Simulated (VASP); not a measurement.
ErSc2Sb3:

```xyz
6
Lattice="5.4516 0.0000 0.0000 -2.7258 4.7212 0.0000 0.0000 0.0000 6.5016" Properties=species:S:1:pos:R:3 pbc="T T T"
Er    0.0000    0.0000    3.2508
Sc    0.0000    3.1475    1.5182
Sc    2.7258    1.5737    4.9834
Sb    0.0000    3.1475    4.7351
Sb    2.7258    1.5737    1.7665
Sb    0.0000    0.0000    0.0000
```

The cell was generated, and may not be a known phase.

```yaml
Program: VASP 6.6.1
Task: relaxation of cell and atoms
Functional: PBE
Potentials_or_basis: VASP PAW PBE potentials, release 64 (Er_3, Sc_sv, Sb), 4f in core
Cutoff: 500 eV
k_mesh: 4 × 4 × 3
Occupations: gaussian, width 0.2 eV
Spin: no spin polarisation
```

At the start: pressure -6.1 GPa; volume 27.89 Å³/atom.

**Question.** Where does the relaxation end?

**Answer.** Over 12 steps the energy falls by 130.1 meV/atom and the volume is 25.22 Å³/atom (-9.6 %); space group P-3m1 (No. 164, to 0.1 Å) before and after.

Step by step:
| step | energy change (eV) | largest force (eV/Å) | pressure (GPa) | volume (Å³) |
| --- | --- | --- | --- | --- |
| 1 | 0.0000 | 0.3037 | -6.07 | 167.34 |
| 2 | -0.5745 | 0.3219 | 3.17 | 142.87 |
| 3 | -0.5962 | 0.3079 | 1.31 | 146.25 |
| 4 | -0.6786 | 0.3025 | 1.21 | 147.45 |
| 5 | -0.6788 | 0.3025 | 1.23 | 147.53 |
| 6 | -0.6965 | 0.2416 | -0.70 | 151.72 |
| 7 | -0.6971 | 0.2510 | -0.41 | 151.03 |
| 8 | -0.7082 | 0.2147 | -0.36 | 150.89 |
| 9 | -0.7352 | 0.1982 | -0.19 | 150.47 |
| 10 | -0.7624 | 0.2597 | 0.20 | 149.62 |
| 11 | -0.7770 | 0.1268 | -0.10 | 150.54 |
| 12 | -0.7804 | 0.0684 | -0.32 | 151.31 |

Final structure:
```yaml
crystal:
  lattice:
    - [5.45331, 0.00000, 0.00000]
    - [-2.72665, 4.72270, 0.00000]
    - [0.00000, 0.00000, 5.87527]
  atoms:
    - { symbol: Er, position: [0.00000, 0.00000, 0.50000] }
    - { symbol: Sc, position: [0.33333, 0.66667, 0.19360] }
    - { symbol: Sc, position: [0.66667, 0.33333, 0.80640] }
    - { symbol: Sb, position: [0.33333, 0.66667, 0.69649] }
    - { symbol: Sb, position: [0.66667, 0.33333, 0.30351] }
    - { symbol: Sb, position: [0.00000, 0.00000, 0.00000] }
```

Caveat: the relaxation stopped at a loose force limit of 0.08 eV/Å, so its end isn't a converged minimum.

Cost: the PBE cell relaxation behind this (6 atoms in its input) took 11 min of wall time on one MPI rank of Intel Xeon Platinum 8259CL (Skylake/Cascade Lake). Launch command: `mpirun -np 1 vasp_std > vasp.out`. The host was shared with other jobs, which can slow a run.
